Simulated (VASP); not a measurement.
# PbS (C2/m) in VASP: notebook

The runs below take PbS through single point, with HSE06.

All numbers are computed with VASP 6.6.1; they aren't measurements. Logs are shortened: lines on timing, memory, paths and dates and some standing lists are left out, and cuts for length are marked.

### Step 1. The cell of the first run

The typed cell holds 4 atoms: a = 4.199 Å, b = 4.199 Å, c = 5.955 Å, α = 90.03°, β = 90.03°, γ = 90.00°.

### Step 2. Single point, HSE06

Contents of POSCAR:

```
PbS
1.0
    2.9546766125     -2.9689065328      0.2885572983
    2.9546766125      2.9689065328      0.2885572983
   -0.5836033582      0.0000000000      5.9261748063
Pb S
2 2
Direct
    0.7499848290      0.7499848290      0.7500022824
    0.2500151710      0.2500151710      0.2499977176
    0.2500755424      0.2500755424      0.7500279570
    0.7499244576      0.7499244576      0.2499720430
```

Contents of INCAR.step1:

```
SYSTEM = PbS
ALGO     = Normal         ! electronic algorithm
EDIFF    = 1E-5           ! SCF threshold, eV
ENCUT    = 520            ! plane-wave cutoff, eV
GGA      = PE             ! functional
ISIF     = 2              ! what is computed and relaxed
ISMEAR   = -1             ! smearing method
LASPH    = .TRUE.         ! aspherical terms in the spheres
LCHARG   = .FALSE.        ! write CHGCAR
LREAL    = .FALSE.        ! projectors in reciprocal space
LWAVE    = .TRUE.         ! write WAVECAR
NBANDS   = 28             ! bands
NELM     = 60             ! most SCF steps
PREC     = Accurate       ! precision mode
SIGMA    = 0.05           ! smearing width, eV
```

Contents of INCAR.step2:

```
SYSTEM = PbS
ALGO     = Normal         ! electronic algorithm
EDIFF    = 1E-6           ! SCF threshold, eV
ENCUT    = 520            ! plane-wave cutoff, eV
GGA      = PE             ! functional
HFSCREEN = 0.2079         ! screening, 1/A
ISIF     = 2              ! what is computed and relaxed
ISMEAR   = -1             ! smearing method
ISTART   = 1            
LASPH    = .TRUE.         ! aspherical terms in the spheres
LCHARG   = .FALSE.        ! write CHGCAR
LHFCALC  = .TRUE.         ! exact exchange
LREAL    = .FALSE.        ! projectors in reciprocal space
LWAVE    = .FALSE.        ! write WAVECAR
NBANDS   = 28             ! bands
NELM     = 60             ! most SCF steps
PREC     = Accurate       ! precision mode
PRECFOCK = Normal       
SIGMA    = 0.05           ! smearing width, eV
```

Contents of KPOINTS:

```
k-points
0
G
  4 4 2
  0 0 0
```

Potentials or basis: VASP PAW PBE potentials, release 64 (Pb_d, S).

Started as:

```
$ cat potpaw_PBE.64/Pb_d/POTCAR potpaw_PBE.64/S/POTCAR > POTCAR
$ cp INCAR.step1 INCAR
$ mpirun -np 1 vasp_std > vasp.out
$ cp INCAR.step2 INCAR
$ mpirun -np 1 vasp_std > vasp.out
```

OUTCAR:

```text
SYSTEM = PbS
   EDIFF = 1E-6
   ENCUT = 520
   GGA = PE
   HFSCREEN = 0.2079
   ISIF = 2
   ISMEAR = -1
   ISTART = 1
   LASPH = .TRUE.
   LHFCALC = .TRUE.
   LREAL = .FALSE.
   NELM = 60
   PREC = Accurate
   PRECFOCK = Normal

 ion  position               nearest neighbor table
   1  0.750  0.750  0.750-   3 2.97   3 2.97   3 2.97   3 2.97   4 2.98   4 2.98
   2  0.250  0.250  0.250-   4 2.97   4 2.97   4 2.97   4 2.97   3 2.98   3 2.98
   3  0.250  0.250  0.750-   1 2.97   1 2.97   1 2.97   1 2.97   2 2.98   2 2.98
   4  0.750  0.750  0.250-   2 2.97   2 2.97   2 2.97   2 2.97   1 2.98   1 2.98

  LATTYP: Found a base centered monoclinic cell.
 ALAT       =     5.9374672037
 B/A-ratio  =     1.0000582507
 C/A-ratio  =     1.0029262619
 COS(beta)  =    -0.0008099292

  Lattice vectors:

 A1 = (   2.9546766125,  -2.9689065328,   0.2885572983)
 A2 = (   2.9546766125,   2.9689065328,   0.2885572983)
 A3 = (  -0.5836033582,   0.0000000000,   5.9261748063)

Analysis of symmetry for initial positions (statically):
=====================================================================
 Subroutine PRICEL returns:
 Original cell was already a primitive cell.

 Routine SETGRP: Setting up the symmetry group for a
 base centered monoclinic supercell.

 Subroutine GETGRP returns: Found  4 space group operations
 (whereof  4 operations were pure point group operations)
 out of a pool of  4 trial point group operations.

The static configuration has the point symmetry C_2h.

Analysis of symmetry for dynamics (positions and initial velocities):
=====================================================================
 Subroutine PRICEL returns:
 Original cell was already a primitive cell.

 Routine SETGRP: Setting up the symmetry group for a
 base centered monoclinic supercell.

 Subroutine GETGRP returns: Found  4 space group operations
 (whereof  4 operations were pure point group operations)
 out of a pool of  4 trial point group operations.

The dynamic configuration has the point symmetry C_2h.

 Subroutine INISYM returns: Found  4 space group operations
 (whereof  4 operations are pure point group operations),
 and found     1 'primitive' translations

----------------------------------------------------------------------------------------

                                     Primitive cell

  volume of cell :     104.9706

  direct lattice vectors                    reciprocal lattice vectors
     2.954676613 -2.968906533  0.288557298     0.167611244 -0.168412173  0.016506176
     2.954676613  2.968906533  0.288557298     0.167611244  0.168412173  0.016506176
    -0.583603358  0.000000000  5.926174806    -0.016322653  0.000000000  0.167135476

  length of vectors
     4.198545605  4.198545605  5.954841788     0.238177755  0.238177755  0.167930629

  position of ions in fractional coordinates (direct lattice)
     0.749984829  0.749984829  0.750002282
     0.250015171  0.250015171  0.249997718
     0.250075542  0.250075542  0.750027957
     0.749924458  0.749924458  0.249972043

  ion indices of the primitive-cell ions
   primitive index   ion index
                 1           1
                 2           2
                 3           3
                 4           4

----------------------------------------------------------------------------------------

 KPOINTS: k-points

Automatic generation of k-mesh.
 Grid dimensions read from file:
 generate k-points for:    4    4    2

 Generating k-lattice:

  Cartesian coordinates                     Fractional coordinates (reciprocal lattice)
     0.041902811 -0.042103043  0.004126544     0.250000000 -0.000000000  0.000000000
     0.041902811  0.042103043  0.004126544    -0.000000000  0.250000000  0.000000000
    -0.008161327  0.000000000  0.083567738     0.000000000  0.000000000  0.500000000

  Length of vectors
     0.059544439  0.059544439  0.083965315

  Shift w.r.t. Gamma in fractional coordinates (k-lattice)
     0.000000000  0.000000000  0.000000000

 Subroutine IBZKPT returns following result:
 ===========================================

 Found     14 irreducible k-points:

 Following reciprocal coordinates:
            Coordinates               Weight
  0.000000  0.000000  0.000000      1.000000
  0.250000 -0.000000  0.000000      4.000000
  0.500000 -0.000000  0.000000      2.000000
  0.250000  0.250000  0.000000      2.000000
  0.500000  0.250000  0.000000      4.000000
 -0.250000  0.250000  0.000000      2.000000
  0.500000  0.500000  0.000000      1.000000
 -0.000000 -0.000000  0.500000      1.000000
  0.250000 -0.000000  0.500000      4.000000
  0.500000  0.000000  0.500000      2.000000
  0.250000  0.250000  0.500000      2.000000
  0.500000  0.250000  0.500000      4.000000
 -0.250000  0.250000  0.500000      2.000000
  0.500000  0.500000  0.500000      1.000000
   k-points           NKPTS =     14   k-points in BZ     NKDIM =     32   number of bands    NBANDS=     28
   number of dos      NEDOS =    301   number of ions     NIONS =      4
   total plane-waves  NPLWV =  49152
   dimension x,y,z NGX =    32 NGY =   32 NGZ =   48
   dimension x,y,z NGXF=    64 NGYF=   64 NGZF=   96
   ions per type =               2   2
   NGX,Y,Z   is equivalent  to a cutoff of  12.67, 12.67, 13.40 a.u.
   NGXF,Y,Z  is equivalent  to a cutoff of  25.34, 25.34, 26.80 a.u.
 SYSTEM =  PbS
   PREC   = accura    normal or accurate (medium, high low for compatibility)
   ISTART =      1    job   : 0-new  1-cont  2-samecut
   ICHARG =      0    charge: 1-file 2-atom 10-const
   ISPIN  =      1    spin polarized calculation?
   LNONCOLLINEAR =      F non collinear calculations
   LSORBIT =      F    spin-orbit coupling
   LASPH  =      T    aspherical Exc in radial PAW
   ENCUT  =  520.0 eV  38.22 Ry    6.18 a.u.   7.81  7.81 11.07*2*pi/ulx,y,z
   NELM   =     60;   NELMIN=  2; NELMDL=  0     # of ELM steps
   EDIFF  = 0.1E-05   stopping-criterion for ELM
   LREAL  =      F    real-space projection
   EDIFFG = 0.1E-04   stopping-criterion for IOM
   NSW    =      0    number of steps for IOM
   IBRION =     -1    ionic relax: 0-MD 1-quasi-New 2-CG
   NFREE  =      0    steps in history (QN), initial steepest desc. (CG)
   ISIF   =      2    stress and relaxation
   ISYM   =      3    0-nonsym 1-usesym 2-fastsym
   POTIM  = 0.5000    time-step for ionic-motion
   TEBEG  =    0.0;   TEEND  =   0.0 temperature during run
   PSTRESS=    0.0 pullay stress
   NELECT =      40.0000    total number of electrons
   NUPDOWN=      -1.0000    fix difference up-down
   EMIN   =  10.00;   EMAX   =-10.00  energy-range for DOS
   EFERMI =   0.00;   METHOD = LEGACY
   ISMEAR =    -1;   SIGMA  =   0.05  broadening in eV -4-tet -1-fermi 0-gaus
   EFERMI_NEDOS =   21; number of points for ismear=-14 and -15
   IALGO  =     38    algorithm
   IMIX   =      1    mixing-type and parameters
     AMIX     =   0.40;   BMIX     =  1.00
     AMIX_MAG =   1.60;   BMIX_MAG =  1.00
  volume/ion in A,a.u.               =      26.24       177.09
  Fermi-wavevector in a.u.,A,eV,Ry     =   1.186877  2.242871 19.166200  1.408676
  Thomas-Fermi vector in A             =   2.323040
   LORBIT       =      0    0 simple, 1 ext, 2 COOP (PROOUT), +10 PAW based schemes
   GGA     = PE    functional components
   LHFCALC =     T    Hartree Fock is set to
   PRECFOCK=normal    Normal, Fast or Accurate (Low or Medium for compatibility)
   ENCUT4O =  -1.0   cutoff for four orbital integrals eV
   NKREDX  =     1    reduce k-point grid by
   NKREDY  =     1    reduce k-point grid by
   NKREDZ  =     1    reduce k-point grid by
   AEXX    =    0.2500 exact exchange contribution
   HFSCREEN=    0.2079 screening length (either q_TF or 0.3 A-1)
   HFSCREENC=   0.2079 screening length for correlation (either q_TF or 0.3 A-1)
   ENCUTFOCK=  -1.0 apply spherical cutoff to Coloumb kernel
   IVDW    =     0    specifies the selected vdW correction
   LEPSILON=     F    determine dielectric tensor
   LRPA    =     F    only Hartree local field effects (RPA)
 non-spin polarized calculation
  energy-cutoff  :      520.00
  volume of cell :      104.97
 maximum number of plane-waves:      2848
  NGX = 24; NGY = 24; NGZ = 36

 number of electron      39.9999995 magnetization

 Free energy of the ion-electron system (eV)
  ---------------------------------------------------
  ext. energy  EPLUGINS =         0.00000000
  ---------------------------------------------------
  free energy    TOTEN  =       -20.42882975 eV

  energy without entropy =      -20.42877786  energy(sigma->0) =      -20.42880380

 E-fermi :   5.8826     XC(G=0):  -8.0156

 val. band max:        5.4633772815   @ k =   0.5000   0.0000   0.5000
 cond. band min:       6.3014378590   @ k =   0.5000   0.0000   0.5000
 fundamental gap:      0.8380605776
 Fermi energy:         5.8826206777

 k-point     1 :       0.0000    0.0000    0.0000
  band No.  band energies     occupation
      1     -13.3066      2.00000
      2     -13.1434      2.00000
      3     -13.1400      2.00000
      4     -13.1397      2.00000
      5     -13.1397      2.00000
      6     -13.1157      2.00000
[... 20 lines left out ...]
     27      12.0456      0.00000
     28      12.9051      0.00000

 k-point     2 :       0.2500   -0.0000    0.0000
  band No.  band energies     occupation
      1     -13.2644      2.00000
      2     -13.1504      2.00000
      3     -13.1391      2.00000
      4     -13.1304      2.00000
      5     -13.1239      2.00000
      6     -13.1189      2.00000
[... 20 lines left out ...]
     27      12.4172      0.00000
     28      13.3016      0.00000

 k-point     3 :       0.5000   -0.0000    0.0000
  band No.  band energies     occupation
      1     -13.1918      2.00000
      2     -13.1917      2.00000
      3     -13.1324      2.00000
      4     -13.1324      2.00000
      5     -13.1269      2.00000
      6     -13.1269      2.00000
[... 20 lines left out ...]
     27      14.5877      0.00000
     28      14.5894      0.00000

 k-point     4 :       0.2500    0.2500    0.0000
  band No.  band energies     occupation
      1     -13.2540      2.00000
      2     -13.1859      2.00000
      3     -13.1520      2.00000
      4     -13.1243      2.00000
      5     -13.1202      2.00000
      6     -13.1200      2.00000
[... 268 lines left out ...]
     27      14.2401      0.00000
     28      14.2415      0.00000

 k-point    13 :      -0.2500    0.2500    0.5000
  band No.  band energies     occupation
      1     -13.1803      2.00000
      2     -13.1803      2.00000
      3     -13.1502      2.00000
      4     -13.1502      2.00000
      5     -13.1205      2.00000
      6     -13.1205      2.00000
[... 20 lines left out ...]
     27      14.5757      0.00000
     28      14.5763      0.00000

 k-point    14 :       0.5000    0.5000    0.5000
  band No.  band energies     occupation
      1     -13.2314      2.00000
      2     -13.2314      2.00000
      3     -13.1458      2.00000
      4     -13.1458      2.00000
      5     -13.1244      2.00000
      6     -13.1244      2.00000
[... 20 lines left out ...]
     27      14.4808      0.00000
     28      14.4814      0.00000

------------------------ aborting loop because EDIFF is reached ----------------------------------------

  FORCE on cell =-STRESS in cart. coord.  units (eV):
  Direction    XX          YY          ZZ          XY          YZ          ZX
  --------------------------------------------------------------------------------------
  -------------------------------------------------------------------------------------
  Total        0.0998411      0.0665701      3.2691791      0.0000000      0.0000000     -0.3013603
  in kB        1.5238851      1.0160664     49.8978077      0.0000000      0.0000000     -4.5996922
  external PRESSURE =      17.4792531 kB  Pullay stress =       0.0000000 kB

 VOLUME and BASIS-vectors are now :
 -----------------------------------------------------------------------------
  energy-cutoff  :      520.00
  volume of cell :      104.97
      direct lattice vectors                 reciprocal lattice vectors
     2.954676613 -2.968906533  0.288557298     0.167611244 -0.168412173  0.016506176
     2.954676613  2.968906533  0.288557298     0.167611244  0.168412173  0.016506176
    -0.583603358  0.000000000  5.926174806    -0.016322653  0.000000000  0.167135476

 POSITION                                       TOTAL-FORCE (eV/Angst)
 -----------------------------------------------------------------------------------
      3.99422      0.00000      4.87747        -0.000064      0.000000      0.000287
      1.33153      0.00000      1.62582         0.000064      0.000000     -0.000287
      1.04007      0.00000      4.58912         0.000493      0.000000      0.000150
      4.28568      0.00000      1.91417        -0.000493      0.000000     -0.000150
 -----------------------------------------------------------------------------------
    total drift:                                0.000001     -0.000001     -0.000002

  FREE ENERGIE OF THE ION-ELECTRON SYSTEM (eV)
  ---------------------------------------------------
  free  energy   TOTEN  =       -20.4288297467 eV

  energy  without entropy=      -20.4287778600  energy(sigma->0) =      -20.42880380
```

Run time: 35 min. Hardware: 1 thread of AMD EPYC 7R13 (Zen 3), shared host; peak memory 0.33 GiB.

What came out:

- Free energy: -20.4288 eV
- Pressure: 1.7 GPa
- Band gap on the k mesh: 0.84 eV

Levels at points of the mesh, in eV from the valence-band top:
```csv
k point,band 18,band 19,band 20,band 21,band 22,band 23
"(0.00, 0.00, 0.00)",-2.48,-2.48,-2.45,4.40,5.95,6.04
"(0.50, 0.00, 0.00)",-2.18,-0.83,-0.83,1.94,1.94,3.00
"(0.50, 0.50, 0.00)",-3.88,-3.85,-3.85,4.39,4.39,6.50
"(0.00, 0.00, 0.50)",-3.20,-1.99,-1.99,3.04,3.05,5.33
"(0.50, 0.00, 0.50)",-2.07,0.00,0.00,0.84,0.84,2.50
"(0.50, 0.50, 0.50)",-4.94,-1.26,-1.26,2.79,2.79,5.44
```

Caveat: the k points lie up to 0.53 Å⁻¹ apart; the PAW data sets were made with another functional, which shifts forces and pressure a little; spin-orbit coupling is left out, which moves the levels of the heavy elements. A k mesh can miss the band edges.

### Step 3. Single point, HSE06

POSCAR is that of step 2.

Contents of INCAR.step1:

```
ALGO = Normal ; EDIFF = 1E-5
ENCUT = 520 ; GGA = PE
ISIF = 2 ; ISMEAR = 0
LASPH = True ; LCHARG = False
LREAL = False ; LWAVE = True
NBANDS = 28 ; NELM = 60
PREC = Accurate ; SIGMA = 0.01
```

Contents of INCAR.step2:

```
ALGO = Normal ; EDIFF = 1E-6
ENCUT = 520 ; GGA = PE
HFSCREEN = 0.2079 ; ISIF = 2
ISMEAR = 0 ; ISTART = 1
LASPH = True ; LCHARG = False
LHFCALC = True ; LREAL = False
LWAVE = False ; NBANDS = 28
NELM = 60 ; PREC = Accurate
PRECFOCK = Normal ; SIGMA = 0.01
```

Contents of KPOINTS:

```
k-points
0
Gamma
  4 4 2
```

Potentials or basis: VASP PAW PBE potentials, release 64 (Pb_d, S).

Started as:

```
$ cat potpaw_PBE.64/Pb_d/POTCAR potpaw_PBE.64/S/POTCAR > POTCAR
$ cp INCAR.step1 INCAR
$ mpirun -np 1 vasp_std > vasp.out
$ cp INCAR.step2 INCAR
$ mpirun -np 1 vasp_std > vasp.out
```

Run time: 50 min. Hardware: 1 thread of Oxide Virtual Turin-like, shared host; peak memory 0.33 GiB.

It converged, with:

| Property | Result |
| --- | --- |
| Free energy | -20.4288 eV |
| Pressure | 1.7 GPa |
| Band gap on the k mesh | 0.84 eV |

Stress tensor (GPa, compression positive):
```
 0.15  0.00 -0.46
 0.00  0.10  0.00
-0.46  0.00  4.99
```

Levels at points of the mesh, in eV from the valence-band top:
| k point | band 16 | band 17 | band 18 | band 19 | band 20 | band 21 | band 22 | band 23 | band 24 | band 25 |
| --- | --- | --- | --- | --- | --- | --- | --- | --- | --- | --- |
| (0.00, 0.00, 0.00) | -3.86 | -3.86 | -2.48 | -2.48 | -2.45 | 4.40 | 5.95 | 6.04 | 6.04 | 6.45 |
| (0.50, 0.00, 0.00) | -4.14 | -2.19 | -2.18 | -0.83 | -0.83 | 1.94 | 1.94 | 3.00 | 3.00 | 4.93 |
| (0.50, 0.50, 0.00) | -5.79 | -3.88 | -3.88 | -3.85 | -3.85 | 4.39 | 4.39 | 6.50 | 6.50 | 6.51 |
| (0.00, 0.00, 0.50) | -3.20 | -3.20 | -3.20 | -1.99 | -1.99 | 3.04 | 3.05 | 5.33 | 5.33 | 5.73 |
| (0.50, 0.00, 0.50) | -2.11 | -2.07 | -2.07 | 0.00 | 0.00 | 0.84 | 0.84 | 2.50 | 2.50 | 2.50 |
| (0.50, 0.50, 0.50) | -4.94 | -4.94 | -4.94 | -1.26 | -1.26 | 2.79 | 2.79 | 5.44 | 5.44 | 5.44 |

Caveat: the k points lie up to 0.53 Å⁻¹ apart; the PAW data sets were made with another functional, which shifts forces and pressure a little; spin-orbit coupling is left out, which moves the levels of the heavy elements. A k mesh can miss the band edges.
